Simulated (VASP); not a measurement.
# SnO (P1) in VASP: notebook, part 2 of 2

VASP 6.6.1.

## (3) Single point, PBEsol

The input, INCAR:

```
SYSTEM = SnO
ALGO = Normal
EDIFF = 1E-6
ENCUT = 600
GGA = PS
GGA_COMPAT = .FALSE.
ISIF = 2
ISMEAR = 0
LASPH = .TRUE.
LCHARG = .FALSE.
LREAL = .FALSE.
LWAVE = .FALSE.
NBANDS = 28
NELM = 120
PREC = Accurate
SIGMA = 0.01
```

The input, KPOINTS:

```
k-points
0
G
  4 2 3
  0 0 0
```

The input, POSCAR:

```
SnO
1.0
    3.3550050000      0.0000000000      0.0000000000
    0.0000000000      5.6741040000      0.0000000000
    0.0000000000      0.0000000000      4.2219700000
Sn O
2 2
Direct
    0.0026781746      0.2345560794      0.5143543313
    0.4976993245      0.7659834969      0.0115334098
    0.0002597266      0.8859924596      0.7300395553
    0.4969393174      0.1100039751      0.2466441719
```

Potentials or basis: VASP PAW PBE potentials, release 64 (Sn_d, O).

Launch:

```
cat potpaw_PBE.64/Sn_d/POTCAR potpaw_PBE.64/O/POTCAR > POTCAR
mpirun -np 1 vasp_std > vasp.out
```

OUTCAR:

```text
SYSTEM = SnO
   EDIFF = 1E-6
   ENCUT = 600
   GGA = PS
   ISIF = 2
   ISMEAR = 0
   LASPH = .TRUE.
   LREAL = .FALSE.
   NELM = 120
   PREC = Accurate

 ion  position               nearest neighbor table
   1  0.003  0.235  0.514-   4 2.13   4 2.16   3 2.18
   2  0.498  0.766  0.012-   3 2.16   3 2.17   4 2.19
   3  0.000  0.886  0.730-   2 2.16   2 2.17   1 2.18
   4  0.497  0.110  0.247-   1 2.13   1 2.16   2 2.19

  LATTYP: Found a simple orthorhombic cell.
 ALAT       =     3.3550050000
 B/A-ratio  =     1.2584094510
 C/A-ratio  =     1.6912356315

  Lattice vectors:

 A1 = (  -3.3550050000,   0.0000000000,   0.0000000000)
 A2 = (   0.0000000000,   0.0000000000,   4.2219700000)
 A3 = (   0.0000000000,   5.6741040000,   0.0000000000)

Analysis of symmetry for initial positions (statically):
=====================================================================
 Subroutine PRICEL returns:
 Original cell was already a primitive cell.

 Routine SETGRP: Setting up the symmetry group for a
 simple orthorhombic supercell.

 Subroutine GETGRP returns: Found  1 space group operations
 (whereof  1 operations were pure point group operations)
 out of a pool of  8 trial point group operations.

The static configuration has the point symmetry C_1 .

Analysis of symmetry for dynamics (positions and initial velocities):
=====================================================================
 Subroutine PRICEL returns:
 Original cell was already a primitive cell.

 Routine SETGRP: Setting up the symmetry group for a
 simple orthorhombic supercell.

 Subroutine GETGRP returns: Found  1 space group operations
 (whereof  1 operations were pure point group operations)
 out of a pool of  8 trial point group operations.

The dynamic configuration has the point symmetry C_1 .
[... 107 lines left out ...]
   ISMEAR =     0;   SIGMA  =   0.01  broadening in eV -4-tet -1-fermi 0-gaus
   EFERMI_NEDOS =   21; number of points for ismear=-14 and -15
   IALGO  =     38    algorithm
   IMIX   =      4    mixing-type and parameters
     AMIX     =   0.40;   BMIX     =  1.00
     AMIX_MAG =   1.60;   BMIX_MAG =  1.00
  volume/ion in A,a.u.               =      20.09       135.59
  Fermi-wavevector in a.u.,A,eV,Ry     =   1.297357  2.451650 22.900458  1.683136
  Thomas-Fermi vector in A             =   2.428755
   LORBIT       =      0    0 simple, 1 ext, 2 COOP (PROOUT), +10 PAW based schemes
   GGA     = PS    functional components
   LHFCALC =     F    Hartree Fock is set to
   AEXX    =    0.0000 exact exchange contribution
   IVDW    =     0    specifies the selected vdW correction
   LEPSILON=     F    determine dielectric tensor
   LRPA    =     F    only Hartree local field effects (RPA)
 non-spin polarized calculation
 Gauss-broadening in eV      SIGMA  =   0.01
  energy-cutoff  :      600.00
  volume of cell :       80.37
 maximum number of plane-waves:      2719
 NGX is ok and might be reduce to    28

 number of electron      39.9999999 magnetization

 Free energy of the ion-electron system (eV)
  ---------------------------------------------------
  ext. energy  EPLUGINS =         0.00000000
  ---------------------------------------------------
  free energy    TOTEN  =       -23.78456992 eV

  energy without entropy =      -23.78456992  energy(sigma->0) =      -23.78456992

 E-fermi :   4.7700     XC(G=0):  -9.7753

 val. band max:        4.6807425510   @ k =   0.0000   0.0000   0.0000
 cond. band min:       6.2682638144   @ k =   0.0000   0.5000   0.3333
 fundamental gap:      1.5875212634
 Fermi energy:         4.7699568599

 k-point     1 :       0.0000    0.0000    0.0000
  band No.  band energies     occupation
      1     -16.4094      2.00000
      2     -16.1106      2.00000
      3     -16.0172      2.00000
      4     -15.9953      2.00000
      5     -15.9639      2.00000
      6     -15.9341      2.00000
[... 423 lines left out ...]
     27      14.5986      0.00000
     28      14.6970      0.00000

------------------------ aborting loop because EDIFF is reached ----------------------------------------

  FORCE on cell =-STRESS in cart. coord.  units (eV):
  Direction    XX          YY          ZZ          XY          YZ          ZX
  --------------------------------------------------------------------------------------
  -------------------------------------------------------------------------------------
  Total       -1.8662103     -2.0776299     -1.5256431     -0.0904635     -0.1137124     -0.0685670
  in kB      -37.2019375    -41.4164787    -30.4129063     -1.8033426     -2.2667977     -1.3668474
  external PRESSURE =     -36.3437742 kB  Pullay stress =       0.0000000 kB

 VOLUME and BASIS-vectors are now :
 -----------------------------------------------------------------------------
  energy-cutoff  :      600.00
  volume of cell :       80.37
      direct lattice vectors                 reciprocal lattice vectors
     3.355005000  0.000000000  0.000000000     0.298062149  0.000000000  0.000000000
     0.000000000  5.674104000  0.000000000     0.000000000  0.176239279  0.000000000
     0.000000000  0.000000000  4.221970000     0.000000000  0.000000000  0.236856254

 POSITION                                       TOTAL-FORCE (eV/Angst)
 -----------------------------------------------------------------------------------
      0.00899      1.33090      2.17159        -0.111778     -0.485765      0.034388
      1.66978      4.34627      0.04869         0.038751      0.500845     -0.080555
      0.00087      5.02721      3.08221        -0.046903      0.283450      0.264003
      1.66723      0.62417      1.04132         0.119930     -0.298531     -0.217836
 -----------------------------------------------------------------------------------
    total drift:                               -0.000103      0.000041      0.000437

  FREE ENERGIE OF THE ION-ELECTRON SYSTEM (eV)
  ---------------------------------------------------
  free  energy   TOTEN  =       -23.7845699207 eV

  energy  without entropy=      -23.7845699207  energy(sigma->0) =      -23.78456992
```

OSZICAR:

```text
N       E                     dE             d eps       ncg     rms          rms(c)
DAV:   1     0.456155503671E+03    0.45616E+03   -0.21787E+04   800   0.228E+03
DAV:   2     0.461704936933E+02   -0.40999E+03   -0.39301E+03   824   0.567E+02
DAV:   3    -0.236173846609E+02   -0.69788E+02   -0.68613E+02   892   0.194E+02
DAV:   4    -0.272188801763E+02   -0.36015E+01   -0.35812E+01   908   0.473E+01
DAV:   5    -0.273089544289E+02   -0.90074E-01   -0.90054E-01   848   0.812E+00    0.110E+01
DAV:   6    -0.239209425743E+02    0.33880E+01   -0.15530E+01  1284   0.465E+01    0.527E+00
DAV:   7    -0.238321964593E+02    0.88746E-01   -0.20546E+00   928   0.879E+00    0.254E+00
DAV:   8    -0.237959704414E+02    0.36226E-01   -0.35229E-01   896   0.388E+00    0.770E-01
DAV:   9    -0.237836904393E+02    0.12280E-01   -0.45072E-02  1276   0.220E+00    0.230E-01
DAV:  10    -0.237844836558E+02   -0.79322E-03   -0.62935E-03   932   0.623E-01    0.105E-01
DAV:  11    -0.237845992993E+02   -0.11564E-03   -0.35709E-04   868   0.133E-01    0.457E-02
DAV:  12    -0.237845729858E+02    0.26314E-04   -0.27623E-04  1148   0.142E-01    0.218E-02
DAV:  13    -0.237845724010E+02    0.58483E-06   -0.26571E-05   880   0.364E-02    0.171E-02
DAV:  14    -0.237845701856E+02    0.22153E-05   -0.12037E-05   948   0.304E-02    0.512E-03
DAV:  15    -0.237845699207E+02    0.26489E-06   -0.14970E-06   644   0.900E-03
   1 F= -.23784570E+02 E0= -.23784570E+02  d E =-.638085E-38
```

stdout:

```text
POSCAR found type information on POSCAR SnO
 POSCAR found :  2 types and       4 ions
 scaLAPACK will be used
 -----------------------------------------------------------------------------
|                                                                             |
|                                                                             |
|     You enforced a specific xc type in the INCAR file but a different       |
|     I HOPE YOU KNOW WHAT YOU ARE DOING!                                     |
|                                                                             |
 -----------------------------------------------------------------------------

 LDA part: xc-table for (Slater+PW92), standard interpolation
 POSCAR, INCAR and KPOINTS ok, starting setup
 FFT: planning ... GRIDC
 FFT: planning ... GRID_SOFT
 FFT: planning ... GRID
 WAVECAR not read
 entering main loop
```

It used 39 s of CPU time on 1 thread of Intel(R) Xeon(R) Processor (Emerald Rapids), with other jobs on the host.

What came out:

* Free energy: -23.7846 eV
* Pressure: -3.6 GPa
* Largest force: 0.509 eV/Å
* Band gap on the k mesh: 1.59 eV (least direct gap 2.54 eV)

Forces on the atoms (eV/Å):
```
Sn  -0.112 -0.486  0.034
Sn   0.039  0.501 -0.081
O   -0.047  0.283  0.264
O    0.120 -0.299 -0.218
```

Caveat: the k points lie up to 0.55 Å⁻¹ apart; the PAW data sets were made with another functional, which shifts forces and pressure a little; spin-orbit coupling is left out, which moves the levels of the heavy elements. A k mesh can miss the band edges.

## (4) Single point, PBEsol

The input, INCAR:

```
SYSTEM = SnO
PREC     = Accurate       ! precision mode
ENCUT    = 600            ! plane-wave cutoff, eV
EDIFF    = 1E-6           ! SCF threshold, eV
ISMEAR   = 0              ! smearing method
SIGMA    = 0.01           ! smearing width, eV
LREAL    = .FALSE.        ! projectors in reciprocal space
LASPH    = .TRUE.         ! aspherical terms in the spheres
NELM     = 120            ! most SCF steps
ALGO     = Normal         ! electronic algorithm
ISIF     = 2              ! what is computed and relaxed
LWAVE    = .FALSE.        ! write WAVECAR
LCHARG   = .FALSE.        ! write CHGCAR
GGA      = PS             ! functional
NBANDS   = 28             ! bands
GGA_COMPAT= .FALSE.
```

The input, KPOINTS:

```
Automatic mesh
0
G
  4 2 3
  0 0 0
```

The input, POSCAR:

```
SnO
1.0
    3.3550050000      0.0000000000      0.0000000000
    0.0000000000      5.6741040000      0.0000000000
    0.0000000000      0.0000000000      4.2219700000
Sn O
2 2
Direct
    0.0017549780      0.2337702357      0.5139422754
    0.4985092766      0.7665699997      0.0121607949
    0.0002826220      0.8873466982      0.7317334850
    0.4977566651      0.1101288096      0.2433525967
```

Potentials or basis: VASP PAW PBE potentials, release 64 (Sn_d, O).

Launch:

```
cat potpaw_PBE.64/Sn_d/POTCAR potpaw_PBE.64/O/POTCAR > POTCAR
mpirun -np 1 vasp_std > vasp.out
```

OUTCAR:

```text
SYSTEM = SnO
   PREC = Accurate
   ENCUT = 600
   EDIFF = 1E-6
   ISMEAR = 0
   LREAL = .FALSE.
   LASPH = .TRUE.
   NELM = 120
   ISIF = 2
   GGA = PS

 ion  position               nearest neighbor table
   1  0.002  0.234  0.514-   4 2.14   4 2.16   3 2.17
   2  0.499  0.767  0.012-   3 2.16   3 2.17   4 2.18
   3  0.000  0.887  0.732-   2 2.16   2 2.17   1 2.17
   4  0.498  0.110  0.243-   1 2.14   1 2.16   2 2.18

  LATTYP: Found a simple orthorhombic cell.
 ALAT       =     3.3550050000
 B/A-ratio  =     1.2584094510
 C/A-ratio  =     1.6912356315

  Lattice vectors:

 A1 = (  -3.3550050000,   0.0000000000,   0.0000000000)
 A2 = (   0.0000000000,   0.0000000000,   4.2219700000)
 A3 = (   0.0000000000,   5.6741040000,   0.0000000000)

Analysis of symmetry for initial positions (statically):
=====================================================================
 Subroutine PRICEL returns:
 Original cell was already a primitive cell.

 Routine SETGRP: Setting up the symmetry group for a
 simple orthorhombic supercell.

 Subroutine GETGRP returns: Found  1 space group operations
[... 157 lines left out ...]
  energy without entropy =      -23.79458406  energy(sigma->0) =      -23.79458406

 E-fermi :   4.7764     XC(G=0):  -9.7732

 val. band max:        4.6826528719   @ k =   0.0000   0.0000   0.0000
 cond. band min:       6.2777575433   @ k =   0.0000   0.5000   0.3333
 fundamental gap:      1.5951046714
 Fermi energy:         4.7763751560

 k-point     1 :       0.0000    0.0000    0.0000
  band No.  band energies     occupation
      1     -16.4123      2.00000
      2     -16.1068      2.00000
      3     -16.0168      2.00000
      4     -15.9936      2.00000
      5     -15.9630      2.00000
      6     -15.9324      2.00000
[... 423 lines left out ...]
     27      14.6078      0.00000
     28      14.6746      0.00000

------------------------ aborting loop because EDIFF is reached ----------------------------------------

  FORCE on cell =-STRESS in cart. coord.  units (eV):
  Direction    XX          YY          ZZ          XY          YZ          ZX
  --------------------------------------------------------------------------------------
  -------------------------------------------------------------------------------------
  Total       -1.8667652     -1.9343528     -1.4924234     -0.0573071     -0.0773434     -0.0447752
  in kB      -37.2129987    -38.5603223    -29.7506885     -1.1423882     -1.5418015     -0.8925704
  external PRESSURE =     -35.1746698 kB  Pullay stress =       0.0000000 kB

 VOLUME and BASIS-vectors are now :
 -----------------------------------------------------------------------------
  energy-cutoff  :      600.00
  volume of cell :       80.37
      direct lattice vectors                 reciprocal lattice vectors
     3.355005000  0.000000000  0.000000000     0.298062149  0.000000000  0.000000000
     0.000000000  5.674104000  0.000000000     0.000000000  0.176239279  0.000000000
     0.000000000  0.000000000  4.221970000     0.000000000  0.000000000  0.236856254

 POSITION                                       TOTAL-FORCE (eV/Angst)
 -----------------------------------------------------------------------------------
      0.00589      1.32644      2.16985        -0.074334     -0.440969     -0.003089
      1.67250      4.34960      0.05134         0.026434      0.467220     -0.090623
      0.00095      5.03490      3.08936        -0.034360      0.240536      0.220271
      1.66998      0.62488      1.02743         0.082260     -0.266786     -0.126559
 -----------------------------------------------------------------------------------
    total drift:                               -0.000121     -0.000161      0.000359

  FREE ENERGIE OF THE ION-ELECTRON SYSTEM (eV)
  ---------------------------------------------------
  free  energy   TOTEN  =       -23.7945840591 eV

  energy  without entropy=      -23.7945840591  energy(sigma->0) =      -23.79458406
```

Run time: 22 s. Hardware: 1 thread of Intel Xeon 8481C, shared host; peak memory 0.22 GiB.

Results:

```yaml
Free_energy: -23.7946 eV
Pressure: -3.5 GPa
Largest_force: 0.477 eV/Å
Band_gap_on_the_k_mesh: 1.60 eV (least direct gap 2.55 eV)
```

Forces on the atoms (eV/Å):
```
Sn  -0.074 -0.441 -0.003
Sn   0.026  0.467 -0.091
O   -0.034  0.241  0.220
O    0.082 -0.267 -0.127
```

Levels at points of the mesh, in eV from the valence-band top:
| k point | band 17 | band 18 | band 19 | band 20 | band 21 | band 22 | band 23 | band 24 |
| --- | --- | --- | --- | --- | --- | --- | --- | --- |
| (0.00, 0.00, 0.00) | -3.42 | -2.62 | -2.03 | 0.00 | 2.62 | 3.11 | 5.76 | 5.86 |
| (0.50, 0.00, 0.00) | -2.54 | -2.52 | -1.24 | -1.22 | 2.51 | 2.63 | 5.38 | 5.42 |
| (0.00, 0.50, 0.00) | -3.74 | -2.64 | -1.56 | -1.32 | 3.26 | 3.86 | 4.77 | 4.94 |
| (0.50, 0.50, 0.00) | -2.62 | -2.57 | -0.89 | -0.89 | 1.83 | 1.86 | 6.19 | 6.25 |

Caveat: the k points lie up to 0.55 Å⁻¹ apart; the PAW data sets were made with another functional, which shifts forces and pressure a little; spin-orbit coupling is left out, which moves the levels of the heavy elements.

## (5) Summary

```tsv
cell	gap on the mesh (eV)	pressure (GPa)	largest force (eV/Å)
as given, atomic positions A	1.60	-3.4	0.44
as given, atomic positions B	1.59	-3.6	0.51
as given, atomic positions C	1.60	-3.5	0.48
```

Alike in all rows: task single point; level PBEsol; potentials or basis VASP PAW PBE potentials, release 64 (Sn_d, O); no spin polarisation; k mesh 4 × 2 × 3; cutoff (eV) 600; smearing gaussian 0.01 eV.

Caveats: all runs use coarse meshes; the PAW data sets were made with another functional, which shifts forces and pressure a little; spin-orbit coupling is left out, which moves the levels of the heavy elements.

Absolute energies hang on the potentials; compare differences alone.
